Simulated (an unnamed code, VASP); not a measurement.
One calculation of ZrC, two programs

```
Zr C
1.0
     0.00000    2.35451    2.35451
     2.35451    0.00000    2.35451
     2.35451    2.35451    0.00000
Zr C
1 1
Direct
  0.00000 0.00000 0.00000
  0.50000 0.50000 0.50000
```

Alike in both runs: functional PBE; k mesh 7 × 7 × 7; no spin polarisation.

The unnamed code relaxed the structure, and its values are those at the end. VASP's run is a single point on that final structure, the one shown.

|  | VASP | unnamed code |
| --- | --- | --- |
| version | VASP 6.6.1 | unnamed code |
| potentials or method | VASP PAW PBE potentials, release 64 (Zr_sv, C), cutoff 600 eV | PAW plane waves |
| occupations | fermi-dirac, width 0.1 eV | fermi-dirac |
| valence electrons in the cell | 16 | 16 |

The unnamed code gave:

| Quantity | Value |
| --- | --- |
| gap on the k mesh at the Fermi level (eV) | none |
| pressure (GPa) | 0.0 |

Question: What did VASP give for the same quantities?

Answer: gap on the k mesh at the Fermi level (eV): none; pressure (GPa): 0.2.

A gap of «none» marks a metal or a gap that the smearing closes.

Cost of the runs:

|  | unnamed code | VASP |
| --- | --- | --- |
| wall time | 6.1 s | not given |
| run on | 1 thread | 1 core |
| processor | Intel Xeon Platinum 8259CL (Skylake/Cascade Lake) | Intel Xeon 8259CL |
| launch command | `dft run input.yaml --threads 1 --pin off --max-ram 2560MiB --backend cpu --events-out ev --progress --plain --runs-dir out` | `mpirun -np 1 vasp_std > vasp.out` |

Each run was timed once on a shared host, so it is rough. The unnamed code's time covers its whole relaxation, of 7 steps. The unnamed code was a development build.
